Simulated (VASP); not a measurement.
Here is a VASP 6.6.1 calculation.

Contents of INCAR:

```
SYSTEM = Be
PREC = Accurate
ENCUT = 600
EDIFF = 1E-6
ISMEAR = 1
SIGMA = 0.2
LREAL = .False.
LASPH = .True.
NELM = 120
ALGO = Normal
ISIF = 2
LWAVE = .False.
LCHARG = .False.
GGA = PE
NBANDS = 9
GGA_COMPAT = .False.
```

The input KPOINTS:

```
regular mesh
0
Gamma
  21 21 12
  0 0 0
```

The input POSCAR:

```
Be
1.0
    2.1898886255      0.0000000000      0.0000000000
   -1.0949443128      1.8964991812      0.0000000000
    0.0000000000      0.0000000000      3.4652064609
Be
2
Direct
    0.3333333333      0.6666666667      0.2500000000
    0.6666666667      0.3333333333      0.7500000000
```

Potentials or basis: VASP PAW PBE potentials, release 64 (Be).

Launch:

```console
$ cat potpaw_PBE.64/Be/POTCAR > POTCAR
$ mpirun -np 1 vasp_std > vasp.out
```

Problem. Predict the band gap on the k mesh.

Solution. Zero (bands 2 and 3 overlap by 2.18 eV).

Problem. What does it give for the pressure?

Solution. 13.7 GPa.

Stress tensor (GPa, compression positive):
```
13.69  0.00  0.00
 0.00 13.69  0.00
 0.00  0.00 13.84
```

Caveat: the cell stands under pressure.

Cost: the PBE single point behind this (2 atoms in its input) needed 27 s on one MPI rank of Intel Xeon 8481C. The host was shared, so the time is rough.
